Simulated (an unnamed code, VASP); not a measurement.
**Two plane-wave programs on Au**

File POSCAR:

```
Au
1.0
    1.4113099650     -2.5559330250      0.0000000000
    1.4113099650      2.5559330250      0.0000000000
    0.0000000000      0.0000000000      4.8931696100
Au
2
Direct
    0.3346720300      0.6653279700      0.2500000000
    0.6653279700      0.3346720300      0.7500000000
```

The input INCAR.step1:

```
PREC = Accurate
ENCUT = 450
EDIFF = 1E-5
ISMEAR = -1
SIGMA = 0.05
LREAL = False
LASPH = True
NELM = 120
ALGO = Normal
ISIF = 2
LWAVE = True
LCHARG = False
NBANDS = 18
GGA = PE
GGA_COMPAT = False
KPAR = 8
```

File INCAR.step2:

```
PREC = Accurate
ENCUT = 450
EDIFF = 1E-6
ISMEAR = -1
SIGMA = 0.05
LREAL = False
LASPH = True
NELM = 120
ALGO = Normal
ISIF = 2
LWAVE = False
LCHARG = False
GGA = PE
LHFCALC = True
AEXX = 0.25
PRECFOCK = Normal
NBANDS = 18
ISTART = 1
GGA_COMPAT = False
KPAR = 8
```

File KPOINTS:

```
regular mesh
0
Gamma
  6 6 4
```

Contents of input.yaml:

```yaml
crystal:
  lattice:
    - [1.411309965, -2.555933025, 0.0]
    - [1.411309965, 2.555933025, 0.0]
    - [0.0, 0.0, 4.89316961]
  atoms:
    - { symbol: Au, position: [0.33467203, 0.66532797, 0.25] }
    - { symbol: Au, position: [0.66532797, 0.33467203, 0.75] }
hamiltonian:
  xc: pbe0
  pseudopotentials: { kind: paw }
kpoints:
  mp_grid: { grid: [6, 6, 4] }
scf:
  occupations: { method: fermi_dirac, width: 0.05 }
output:
  forces: true
  stress: true
  eigenvalues: true
```

Alike in both runs: task single point; functional PBE0; k mesh 6 × 6 × 4; occupations fermi-dirac, width 0.05 eV; no spin polarisation.

```csv
,VASP,unnamed code
version,VASP 6.6.1,unnamed code
potentials or method,"VASP PAW PBE potentials, release 64 (Au)",unnamed-code PAW
plane-wave cutoff (eV),450,420
valence electrons in the cell,22,38
```

|  | VASP | unnamed code | unnamed code less VASP |
| --- | --- | --- | --- |
| gap on the k mesh at the Fermi level (eV) | none | none | - |
| pressure (GPa) | 0.5 | 0.5 | -0.03 |
| traceless stress, the component that is largest in VASP (GPa) | -5.71 | -5.63 | +0.082 |
| rms of the force components (eV/Å) | 0.007 | 0.007 | -0.0001 |

Atom by atom the forces differ by 0.000 eV/Å (rms over components). A gap of «none» marks a metal or a gap that the smearing closes. VASP's potentials hold 22 valence electrons a cell and the unnamed code's 38, so a difference there can come from the potentials and not from the codes.

The k mesh is coarse, so the values compare programs but aren't converged. Neither program's run includes spin-orbit coupling.

Time and hardware:

- unnamed code: 71 s of wall time on 2 threads of an Intel Xeon at 2.5 GHz (Skylake/Cascade Lake), started by `dft run input.yaml --threads 2 --pin off --max-ram 5632MiB --backend cpu --events-out ev --progress --plain --runs-dir out`.

Each run was timed once on a host shared with other jobs, which can slow it. A run may also have computed things that aren't shown. The unnamed code was a development build. These times show the scale of the cost.
